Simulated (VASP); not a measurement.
A run of VASP 6.6.1 is set up as follows.

Contents of POSCAR:

```
GaN
1.0
    3.1830984299      0.0000000000      0.0000000000
   -1.5915492150      2.7566441030      0.0000000000
    0.0000000000      0.0000000000      5.1835962425
Ga N
2 2
Direct
    0.3333333333      0.6666666667      0.9605268526
    0.6666666667      0.3333333333      0.5376933566
    0.3333333333      0.6666666667      0.3723614536
    0.6666666667      0.3333333333      0.8794183372
```

File INCAR.step1:

```
  PREC = Accurate
  ENCUT = 520
  ISMEAR = 0
  SIGMA = 0.05
  LREAL = F
  LASPH = T
  NELM = 80
  NBANDS = 26
  GGA = PE
  ALGO = Normal
  EDIFF = 1E-4
  LWAVE = T
  LCHARG = F
```

File INCAR.step2:

```
  PREC = Accurate
  ENCUT = 520
  EDIFF = 1E-7
  ISMEAR = 0
  SIGMA = 0.05
  LREAL = F
  LASPH = T
  NELM = 80
  ALGO = Normal
  ISIF = 2
  LWAVE = F
  LCHARG = F
  METAGGA = R2SCAN
  LMIXTAU = T
  NBANDS = 26
  ISTART = 1
```

The input KPOINTS:

```
Automatic mesh
0
Gamma
  12 12 6
```

Potentials or basis: VASP PAW PBE potentials, release 64 (Ga_d, N).

Launch:

```bash
$ cat potpaw_PBE.64/Ga_d/POTCAR potpaw_PBE.64/N/POTCAR > POTCAR
$ cp INCAR.step1 INCAR
$ mpirun -np 1 vasp_std > vasp.out
$ cp INCAR.step2 INCAR
$ mpirun -np 1 vasp_std > vasp.out
```

Q: Predict the largest force.

A: 7.396 eV/Å.

Q: Predict the band gap on the k mesh.

A: 1.00 eV, direct.

Q: What does it give for the pressure?

A: 6.9 GPa.

Forces on the atoms (eV/Å):
```
Ga   0.000  0.000  4.530
Ga   0.000  0.000 -7.396
N    0.000  0.000  1.139
N    0.000  0.000  1.728
```

Caveat: the cell differs from its parent crystal (mode 6 (335.5 1/cm) frozen in, largest displacement -0.200 Å); the PAW data sets were made with another functional, which shifts forces and pressure a little.

Timing: the r2SCAN single point behind this (4 atoms in its input) took 5.3 min of wall time on one MPI rank of Intel Xeon 6975P-C. The host was shared with other jobs.
